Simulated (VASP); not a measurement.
The system is TaN.

```
CELL_PARAMETERS angstrom
5.19600 0.00000 0.00000
-2.59800 4.49987 0.00000
0.00000 0.00000 2.91100
ATOMIC_POSITIONS crystal
Ta 0.00000 0.00000 0.00000
Ta 0.66667 0.33333 0.50000
Ta 0.33333 0.66667 0.50000
N 0.00000 0.39285 0.00000
N 0.60715 0.60715 0.00000
N 0.39285 0.00000 0.00000
```

```yaml
Program: VASP 6.6.1
Task: relaxation of cell and atoms
Functional: LDA
Potentials_or_basis: VASP PAW LDA potentials, release 64 (Ta_sv_GW, N)
Cutoff: 700 eV
k_mesh: 6 × 6 × 9
Occupations: fermi-dirac, width 0.05 eV
Spin: no spin polarisation
```

At the start: pressure -9.1 GPa; volume 11.34 Å³/atom.

Task: Where does the relaxation end?

Result: Over 10 steps the energy falls by 9.1 meV/atom and the volume is 11.04 Å³/atom (-2.7 %); space group P-62m (No. 189, to 0.1 Å) before and after.

The path:
```csv
step,energy change (eV),largest force (eV/Å),pressure (GPa),volume (Å³)
1,0.0000,0.0350,-9.06,68.06
2,0.2981,0.3525,27.52,61.94
3,-0.0539,0.0721,-0.20,66.28
4,-0.0540,0.0748,0.01,66.24
5,-0.0539,0.0768,0.24,66.20
6,-0.0543,0.0078,0.15,66.21
7,-0.0544,0.0184,0.17,66.20
8,-0.0544,0.0168,0.17,66.20
9,-0.0544,0.0003,-0.36,66.30
10,-0.0545,0.0094,-0.06,66.25
```

Final structure:
```xyz
6
Lattice="5.1571 0.0000 0.0000 -2.5785 4.4662 0.0000 0.0000 0.0000 2.8762" Properties=species:S:1:pos:R:3 pbc="T T T"
Ta    5.1571    0.0000    2.8762
Ta    2.5785    1.4887    1.4381
Ta    0.0000    2.9774    1.4381
N    -1.0140    1.7563    0.0000
N     1.5645    2.7098    0.0000
N     2.0280    0.0000    0.0000
```

Run time: the LDA cell relaxation behind this (6 atoms in its input) needed 14 min of wall time on one MPI rank of Intel Xeon Platinum 8488C (Sapphire Rapids). Launch command: `mpirun -np 1 vasp_std > vasp.out`. The host was shared with other jobs, which can slow a run.
